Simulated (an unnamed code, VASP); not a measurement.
**MgSe in VASP and in the unnamed code**

```
CELL_PARAMETERS angstrom
3.89492 0.00000 0.00000
0.00000 5.50825 0.00000
0.00000 0.00000 21.78987
ATOMIC_POSITIONS crystal
Mg 0.00000 0.00000 0.33325
Mg 0.50000 0.50000 0.40296
Mg 0.00000 0.00000 0.50000
Mg 0.50000 0.50000 0.59703
Mg 0.00000 0.00000 0.66675
Se 0.00000 0.50000 0.31823
Se 0.50000 0.00000 0.41133
Se 0.00000 0.50000 0.50000
Se 0.50000 0.00000 0.58867
Se 0.00000 0.50000 0.68177
```

Alike in both runs: functional PBE; k mesh 8 × 6 × 1; occupations gaussian, width 0.03 eV; no spin polarisation.

The unnamed code relaxed the structure, and its values are those at the end. VASP's run is a single point on that final structure, the one shown.

|  | VASP | unnamed code |
| --- | --- | --- |
| version | VASP 6.6.1 | unnamed code |
| potentials or method | VASP PAW PBE potentials, release 64 (Mg, Se) | scalar-relativistic, plane waves, PAW |
| plane-wave cutoff (eV) | 520 | 420 |
| valence electrons in the cell | 40 | 130 |

|  | VASP | unnamed code | unnamed code less VASP |
| --- | --- | --- | --- |
| gap on the k mesh at the Fermi level (eV) | 0.74 | 0.76 | +0.017 |
| least direct gap on the mesh (eV) | 0.74 | 0.76 | +0.017 |
| rms of the force components (eV/Å) | 0.004 | 0.003 | -0.0017 |

The functional is the same, so the differences come from potentials, cutoffs and numerics. VASP's potentials hold 40 valence electrons a cell and the unnamed code's 130, so a difference there can come from the potentials and not from the codes. The unnamed code's warnings: xc potential rough in thin density.

Cost of the runs:

|  | VASP | unnamed code |
| --- | --- | --- |
| wall time | not given | 90 s |
| run on | 1 core | 4 threads |
| processor | virtual AMD Turin | Intel Xeon Platinum 8488C (Sapphire Rapids) |
| launch command | `mpirun -np 1 vasp_std > vasp.out` | `dft run input.yaml --threads 4 --pin off --max-ram 10240MiB --backend cpu --events-out ev --progress --plain --runs-dir out` |

Each time is that of a single run on a host shared with other jobs, which can slow it. The unnamed code's time covers its whole relaxation, of 5 steps. The unnamed code was a development build. These times show the scale of the cost.
